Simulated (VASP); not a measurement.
# Hf4F in VASP: further runs

Runs on Hf4F. Level: PBE. Tasks: single point.

Everything below comes from runs of VASP 6.6.1. Logs are shortened: lines on timing, memory, paths and dates and some standing lists are left out, and cuts for length are marked.

## 1. The cell of the first run

The cell holds a slab with vacuum, 5 atoms: a = 3.205 Å, b = 3.205 Å, c = 24.528 Å, α = 90.00°, β = 90.00°, γ = 120.00°.

## 2. Single point, PBE

Contents of INCAR:

```
PREC = Accurate ; ENCUT = 640
EDIFF = 1E-6 ; ISMEAR = 0
SIGMA = 0.1 ; LREAL = False
LASPH = True ; NELM = 300
ALGO = Normal ; ISIF = 2
LWAVE = False ; LCHARG = True
LDIPOL = True ; IDIPOL = 3
DIPOL = 0.5 0.5 0.372 ; GGA = PE
LVHAR = True ; LVACPOTAV = True
NBANDS = 32 ; GGA_COMPAT = False
NELMDL = -8 ; AMIX = 0.1
BMIX = 1E-4 ; AMIX_MAG = 0.4
BMIX_MAG = 1E-4 ; KPAR = 4
```

Contents of KPOINTS:

```
Automatic mesh
0
Gamma
  9 9 1
```

Contents of POSCAR:

```
Hf4F
1.0
    3.2048170381      0.0000000000      0.0000000000
   -1.6024085190      2.7754529695      0.0000000000
    0.0000000000      0.0000000000     24.5281466259
Hf F
4 1
Direct
    0.6666666667      0.3333333333      0.1630779553
    0.3333333333      0.6666666667      0.2663815885
    0.6666666667      0.3333333333      0.3732987945
    0.3333333333      0.6666666667      0.4699966451
    1.0000000000      0.0000000000      0.5870050781
```

Potentials or basis: VASP PAW PBE potentials, release 64 (Hf_pv, F).

Launch:

```
$ cat potpaw_PBE.64/Hf_pv/POTCAR potpaw_PBE.64/F/POTCAR > POTCAR
$ mpirun -np 4 vasp_std > vasp.out
```

OUTCAR:

```text
PREC = Accurate
   ENCUT = 640
   EDIFF = 1E-6
   ISMEAR = 0
   LREAL = False
   LASPH = True
   NELM = 300
   ISIF = 2
   GGA = PE
   NELMDL = -8
   AMIX = 0.1
   AMIX_MAG = 0.4

 ion  position               nearest neighbor table
   1  0.667  0.333  0.163-   2 3.14   2 3.14   2 3.14
   2  0.333  0.667  0.266-   1 3.14   1 3.14   1 3.14   3 3.21   3 3.21   3 3.21
   3  0.667  0.333  0.373-   4 3.01   4 3.01   4 3.01   2 3.21   2 3.21   2 3.21
   4  0.333  0.667  0.470-   3 3.01   3 3.01   3 3.01
   5  0.000  0.000  0.587-

  LATTYP: Found a hexagonal cell.
 ALAT       =     3.2048170381
 C/A-ratio  =     7.6535247829

  Lattice vectors:

 A1 = (   3.2048170381,   0.0000000000,   0.0000000000)
 A2 = (  -1.6024085190,   2.7754529695,   0.0000000000)
 A3 = (   0.0000000000,   0.0000000000,  24.5281466259)

Analysis of symmetry for initial positions (statically):
=====================================================================
 Subroutine PRICEL returns:
 Original cell was already a primitive cell.

 Routine SETGRP: Setting up the symmetry group for a
 hexagonal supercell.

 Subroutine GETGRP returns: Found  6 space group operations
 (whereof  6 operations were pure point group operations)
 out of a pool of 24 trial point group operations.

The static configuration has the point symmetry C_3v.

Analysis of symmetry for dynamics (positions and initial velocities):
=====================================================================
 Subroutine PRICEL returns:
 Original cell was already a primitive cell.

 Routine SETGRP: Setting up the symmetry group for a
 hexagonal supercell.

 Subroutine GETGRP returns: Found  6 space group operations
 (whereof  6 operations were pure point group operations)
 out of a pool of 24 trial point group operations.

The dynamic configuration has the point symmetry C_3v.

 Subroutine INISYM returns: Found  6 space group operations
 (whereof  6 operations are pure point group operations),
 and found     1 'primitive' translations

----------------------------------------------------------------------------------------

                                     Primitive cell

  volume of cell :     218.1734

  direct lattice vectors                    reciprocal lattice vectors
     3.204817038  0.000000000  0.000000000     0.312030293  0.180150774  0.000000000
    -1.602408519  2.775452969  0.000000000     0.000000000  0.360301548  0.000000000
     0.000000000  0.000000000 24.528146626     0.000000000  0.000000000  0.040769489

  length of vectors
     3.204817038  3.204817038 24.528146626     0.360301548  0.360301548  0.040769489

  position of ions in fractional coordinates (direct lattice)
     0.666666667  0.333333333  0.163077955
     0.333333333  0.666666667  0.266381589
     0.666666667  0.333333333  0.373298795
     0.333333333  0.666666667  0.469996645
     0.000000000  0.000000000  0.587005078

  ion indices of the primitive-cell ions
   primitive index   ion index
                 1           1
                 2           2
                 3           3
                 4           4
                 5           5

----------------------------------------------------------------------------------------

 KPOINTS: Automatic mesh

Automatic generation of k-mesh.
 Grid dimensions read from file:
 generate k-points for:    9    9    1

 Generating k-lattice:

  Cartesian coordinates                     Fractional coordinates (reciprocal lattice)
     0.034670033  0.020016753  0.000000000     0.111111111 -0.000000000  0.000000000
     0.000000000  0.040033505  0.000000000     0.000000000  0.111111111  0.000000000
     0.000000000  0.000000000  0.040769489     0.000000000  0.000000000  1.000000000

  Length of vectors
     0.040033505  0.040033505  0.040769489

  Shift w.r.t. Gamma in fractional coordinates (k-lattice)
     0.000000000  0.000000000  0.000000000

 Subroutine IBZKPT returns following result:
 ===========================================

 Found     12 irreducible k-points:

 Following reciprocal coordinates:
            Coordinates               Weight
  0.000000  0.000000  0.000000      1.000000
  0.111111 -0.000000  0.000000      6.000000
  0.222222 -0.000000  0.000000      6.000000
  0.333333 -0.000000  0.000000      6.000000
  0.444444 -0.000000  0.000000      6.000000
  0.111111  0.111111  0.000000      6.000000
  0.222222  0.111111  0.000000     12.000000
  0.333333  0.111111  0.000000     12.000000
  0.444444  0.111111  0.000000      6.000000
  0.222222  0.222222  0.000000      6.000000
  0.333333  0.222222  0.000000     12.000000
  0.333333  0.333333  0.000000      2.000000
   k-points           NKPTS =     12   k-points in BZ     NKDIM =     12   number of bands    NBANDS=     32
   number of dos      NEDOS =    301   number of ions     NIONS =      5
   total plane-waves  NPLWV = 164640
   dimension x,y,z NGX =    28 NGY =   28 NGZ =  210
   dimension x,y,z NGXF=    56 NGYF=   56 NGZF=  420
   ions per type =               4   1
   NGX,Y,Z   is equivalent  to a cutoff of  14.52, 14.52, 14.23 a.u.
   NGXF,Y,Z  is equivalent  to a cutoff of  29.05, 29.05, 28.47 a.u.
 SYSTEM =  unknown system
   PREC   = accura    normal or accurate (medium, high low for compatibility)
   ISTART =      0    job   : 0-new  1-cont  2-samecut
   ICHARG =      2    charge: 1-file 2-atom 10-const
   ISPIN  =      1    spin polarized calculation?
   LNONCOLLINEAR =      F non collinear calculations
   LSORBIT =      F    spin-orbit coupling
   LASPH  =      T    aspherical Exc in radial PAW
   ENCUT  =  640.0 eV  47.04 Ry    6.86 a.u.   6.61  6.61 50.60*2*pi/ulx,y,z
   NELM   =    300;   NELMIN=  2; NELMDL= -8     # of ELM steps
   EDIFF  = 0.1E-05   stopping-criterion for ELM
   LREAL  =      F    real-space projection
   EDIFFG = 0.1E-04   stopping-criterion for IOM
   NSW    =      0    number of steps for IOM
   IBRION =     -1    ionic relax: 0-MD 1-quasi-New 2-CG
   NFREE  =      0    steps in history (QN), initial steepest desc. (CG)
   ISIF   =      2    stress and relaxation
   ISYM   =      2    0-nonsym 1-usesym 2-fastsym
   POTIM  = 0.5000    time-step for ionic-motion
   TEBEG  =    0.0;   TEEND  =   0.0 temperature during run
   PSTRESS=    0.0 pullay stress
   NELECT =      47.0000    total number of electrons
   NUPDOWN=      -1.0000    fix difference up-down
   EMIN   =  10.00;   EMAX   =-10.00  energy-range for DOS
   EFERMI =   0.00;   METHOD = LEGACY
   ISMEAR =     0;   SIGMA  =   0.10  broadening in eV -4-tet -1-fermi 0-gaus
   EFERMI_NEDOS =   21; number of points for ismear=-14 and -15
   IALGO  =     38    algorithm
   IMIX   =      4    mixing-type and parameters
     AMIX     =   0.10;   BMIX     =  0.00
     AMIX_MAG =   0.40;   BMIX_MAG =  0.00
  volume/ion in A,a.u.               =      43.63       294.46
  Fermi-wavevector in a.u.,A,eV,Ry     =   0.981387  1.854552 13.104041  0.963120
  Thomas-Fermi vector in A             =   2.112389
   LORBIT       =      0    0 simple, 1 ext, 2 COOP (PROOUT), +10 PAW based schemes
   GGA     = PE    functional components
   LHFCALC =     F    Hartree Fock is set to
   AEXX    =    0.0000 exact exchange contribution
   IVDW    =     0    specifies the selected vdW correction
   LEPSILON=     F    determine dielectric tensor
   LRPA    =     F    only Hartree local field effects (RPA)
 non-spin polarized calculation
 Gauss-broadening in eV      SIGMA  =   0.10
  energy-cutoff  :      640.00
  volume of cell :      218.17
 maximum number of plane-waves:      8117
 NGX is ok and might be reduce to    28

 dipolmoment           0.000000      0.000000     -0.190116 electrons x Angstroem

 number of electron      47.0000001 magnetization

 dipolmoment           0.000000      0.000000      0.310516 electrons x Angstroem

 Free energy of the ion-electron system (eV)
  ---------------------------------------------------
  ext. energy  EPLUGINS =         0.00000000
  ---------------------------------------------------
  free energy    TOTEN  =       -40.27073655 eV

  energy without entropy =      -40.21603934  energy(sigma->0) =      -40.24338794

 E-fermi :  -2.1658     XC(G=0):  -5.9553

 val. band max:       -2.1677039770   @ k =   0.2222   0.2222   0.0000
 cond. band min:      -2.1650194018   @ k =   0.2222  -0.0000   0.0000
 fundamental gap:      0.0026845751
 Fermi energy:        -2.1658290782

 k-point     1 :       0.0000    0.0000    0.0000
  band No.  band energies     occupation
      1     -33.5528      2.00000
      2     -33.2884      2.00000
      3     -33.0482      2.00000
      4     -33.0482      2.00000
      5     -32.7859      2.00000
      6     -32.7851      2.00000
[... 24 lines left out ...]
     31      -0.4538      0.00000
     32      -0.4538      0.00000

 k-point     2 :       0.1111   -0.0000    0.0000
  band No.  band energies     occupation
      1     -33.5385      2.00000
      2     -33.2747      2.00000
      3     -33.1196      2.00000
      4     -33.0639      2.00000
      5     -32.8632      2.00000
      6     -32.8006      2.00000
[... 24 lines left out ...]
     31      -0.5375      0.00000
     32      -0.1835      0.00000

 k-point     3 :       0.2222   -0.0000    0.0000
  band No.  band energies     occupation
      1     -33.5047      2.00000
      2     -33.2897      2.00000
      3     -33.2400      2.00000
      4     -33.1034      2.00000
      5     -33.0258      2.00000
      6     -32.8396      2.00000
[... 24 lines left out ...]
     31       0.0448      0.00000
     32       0.1842      0.00000

 k-point     4 :       0.3333   -0.0000    0.0000
  band No.  band energies     occupation
      1     -33.4961      2.00000
      2     -33.4464      2.00000
      3     -33.2241      2.00000
      4     -33.1883      2.00000
      5     -33.1479      2.00000
      6     -32.8836      2.00000
[... 24 lines left out ...]
     31       0.6165      0.00000
     32       1.1598      0.00000

 k-point     5 :       0.4444   -0.0000    0.0000
  band No.  band energies     occupation
      1     -33.5947      2.00000
      2     -33.4468      2.00000
      3     -33.3215      2.00000
      4     -33.1954      2.00000
      5     -33.1767      2.00000
      6     -32.9120      2.00000
[... 24 lines left out ...]
     31       1.1654      0.00000
     32       1.5296      0.00000

 k-point     6 :       0.1111    0.1111    0.0000
  band No.  band energies     occupation
      1     -33.5142      2.00000
      2     -33.2525      2.00000
      3     -33.2307      2.00000
      4     -33.0986      2.00000
      5     -32.9712      2.00000
      6     -32.8364      2.00000
[... 24 lines left out ...]
     31      -0.1689      0.00000
     32       0.1194      0.00000

 k-point     7 :       0.2222    0.1111    0.0000
  band No.  band energies     occupation
      1     -33.4839      2.00000
      2     -33.3893      2.00000
      3     -33.2185      2.00000
      4     -33.1563      2.00000
      5     -33.1247      2.00000
      6     -32.8954      2.00000
[... 24 lines left out ...]
     31       0.1679      0.00000
     32       0.6802      0.00000

 k-point     8 :       0.3333    0.1111    0.0000
  band No.  band energies     occupation
      1     -33.5393      2.00000
      2     -33.4446      2.00000
      3     -33.2663      2.00000
      4     -33.2060      2.00000
      5     -33.1889      2.00000
      6     -32.9447      2.00000
[... 24 lines left out ...]
     31       0.8493      0.00000
     32       1.2249      0.00000

 k-point     9 :       0.4444    0.1111    0.0000
  band No.  band energies     occupation
      1     -33.5892      2.00000
      2     -33.4398      2.00000
      3     -33.3162      2.00000
      4     -33.2252      2.00000
      5     -33.1881      2.00000
      6     -32.9615      2.00000
[... 24 lines left out ...]
     31       1.0427      0.00000
     32       1.6227      0.00000

 k-point    10 :       0.2222    0.2222    0.0000
  band No.  band energies     occupation
      1     -33.4954      2.00000
      2     -33.4365      2.00000
      3     -33.2483      2.00000
      4     -33.2224      2.00000
      5     -33.1792      2.00000
      6     -32.9871      2.00000
[... 24 lines left out ...]
     31       0.6042      0.00000
     32       0.8304      0.00000

 k-point    11 :       0.3333    0.2222    0.0000
  band No.  band energies     occupation
      1     -33.5275      2.00000
      2     -33.4288      2.00000
      3     -33.3208      2.00000
      4     -33.2552      2.00000
      5     -33.1729      2.00000
      6     -33.0556      2.00000
[... 24 lines left out ...]
     31       0.8107      0.00000
     32       1.3991      0.00000

 k-point    12 :       0.3333    0.3333    0.0000
  band No.  band energies     occupation
      1     -33.4585      2.00000
      2     -33.4312      2.00000
      3     -33.4205      2.00000
      4     -33.1847      2.00000
      5     -33.1657      2.00000
      6     -33.1629      2.00000
[... 24 lines left out ...]
     31       0.9128      0.00000
     32       1.5541      0.00000

------------------------ aborting loop because EDIFF is reached ----------------------------------------

  FORCE on cell =-STRESS in cart. coord.  units (eV):
  Direction    XX          YY          ZZ          XY          YZ          ZX
  --------------------------------------------------------------------------------------
  -------------------------------------------------------------------------------------
  Total       -1.1375157     -1.1375157     -8.5235651     -0.0000000      0.0000000     -0.0000000
  in kB       -8.3534548     -8.3534548    -62.5936126     -0.0000000      0.0000000     -0.0000000
  external PRESSURE =     -26.4335074 kB  Pullay stress =       0.0000000 kB

 VOLUME and BASIS-vectors are now :
 -----------------------------------------------------------------------------
  energy-cutoff  :      640.00
  volume of cell :      218.17
      direct lattice vectors                 reciprocal lattice vectors
     3.204817038  0.000000000  0.000000000     0.312030293  0.180150774  0.000000000
    -1.602408519  2.775452969  0.000000000     0.000000000  0.360301548  0.000000000
     0.000000000  0.000000000 24.528146626     0.000000000  0.000000000  0.040769489

 POSITION                                       TOTAL-FORCE (eV/Angst)
 -----------------------------------------------------------------------------------
      1.60241      0.92515      4.00000        -0.000000      0.000000      0.710916
     -0.00000      1.85030      6.53385        -0.000000      0.000000     -0.716072
      1.60241      0.92515      9.15633         0.000000     -0.000000     -0.113201
     -0.00000      1.85030     11.52815         0.000000      0.000000      2.558461
      0.00000      0.00000     14.39815        -0.000000      0.000000     -2.440105
 -----------------------------------------------------------------------------------
    total drift:                               -0.000000     -0.000000     -0.000419

  FREE ENERGIE OF THE ION-ELECTRON SYSTEM (eV)
  ---------------------------------------------------
  free  energy   TOTEN  =       -40.2707365472 eV

  energy  without entropy=      -40.2160393381  energy(sigma->0) =      -40.24338794

 vacuum level on the upper side and lower side of the slab         8.534         2.218
```

Run time: 4.4 min. Hardware: 4 MPI ranks of Intel Xeon Platinum 8259CL at 2.50GHz (Skylake/Cascade Lake), shared host; peak memory 0.46 GiB.

What came out:

- Free energy: -40.2707 eV
- Largest force: 2.558 eV/Å
- Band gap on the k mesh: zero (an odd number of electrons rules out a gap without spin polarisation)

Forces in eV/Å, atoms in the order of the input:
```
Hf   0.000  0.000  0.711
Hf   0.000  0.000 -0.716
Hf   0.000  0.000 -0.113
Hf   0.000  0.000  2.558
F    0.000  0.000 -2.440
```

Levels at points of the mesh, in eV from the Fermi level:
```
           k point  band 20  band 21  band 22  band 23  band 24  band 25  band 26  band 27
(0.00, 0.00, 0.00)     0.02     0.02     0.27     0.69     0.89     0.89     1.14     1.14
```

Caveat: spin-orbit coupling is left out, which moves the levels of the heavy elements.

## 3. Single point, PBE

Contents of INCAR:

```
SYSTEM = Hf4F
ALGO = Normal ; AMIX = 0.1
AMIX_MAG = 0.4 ; BMIX = 1E-4
BMIX_MAG = 1E-4 ; DIPOL = 0.5 0.5 0.366
EDIFF = 1E-6 ; ENCUT = 640
GGA = PE ; GGA_COMPAT = .FALSE.
IDIPOL = 3 ; ISIF = 2
ISMEAR = 0 ; KPAR = 4
LASPH = .TRUE. ; LCHARG = .FALSE.
LDIPOL = .TRUE. ; LREAL = .FALSE.
LWAVE = .FALSE. ; NBANDS = 32
NELM = 300 ; NELMDL = -8
PREC = Accurate ; SIGMA = 0.1
```

Contents of KPOINTS:

```
k-points
0
G
  9 9 1
  0 0 0
```

POSCAR, as its differences from that of step 2:

```diff
@@ -12,2 +12,2 @@
     0.3333333333      0.6666666667      0.4699966451
-    1.0000000000      0.0000000000      0.5870050781
+    0.3333333333      0.6666666667      0.5552048768
```

Potentials or basis: VASP PAW PBE potentials, release 64 (Hf_pv, F).

Launch:

```
$ cat potpaw_PBE.64/Hf_pv/POTCAR potpaw_PBE.64/F/POTCAR > POTCAR
$ mpirun -np 4 vasp_std > vasp.out
```

It took 3.3 min on 4 MPI ranks of AMD EPYC 9R45 (Zen 5), shared host; peak memory 0.43 GiB.

Results (log left out):

```yaml
Free_energy: -43.5318 eV
Largest_force: 4.291 eV/Å
Band_gap_on_the_k_mesh: zero (an odd number of electrons rules out a gap without spin polarisation)
```

Forces in eV/Å, atoms in the order of the input:
```
Hf   0.000  0.000  0.732
Hf   0.000  0.000 -0.697
Hf   0.000  0.000 -0.721
Hf   0.000  0.000  4.291
F    0.000  0.000 -3.605
```

Levels at points of the mesh, in eV from the Fermi level:
| k point | band 20 | band 21 | band 22 | band 23 | band 24 | band 25 | band 26 | band 27 |
| --- | --- | --- | --- | --- | --- | --- | --- | --- |
| (0.00, 0.00, 0.00) | -2.71 | -0.10 | 0.30 | 0.74 | 0.89 | 0.89 | 1.16 | 1.16 |

Caveat: spin-orbit coupling is left out, which moves the levels of the heavy elements.
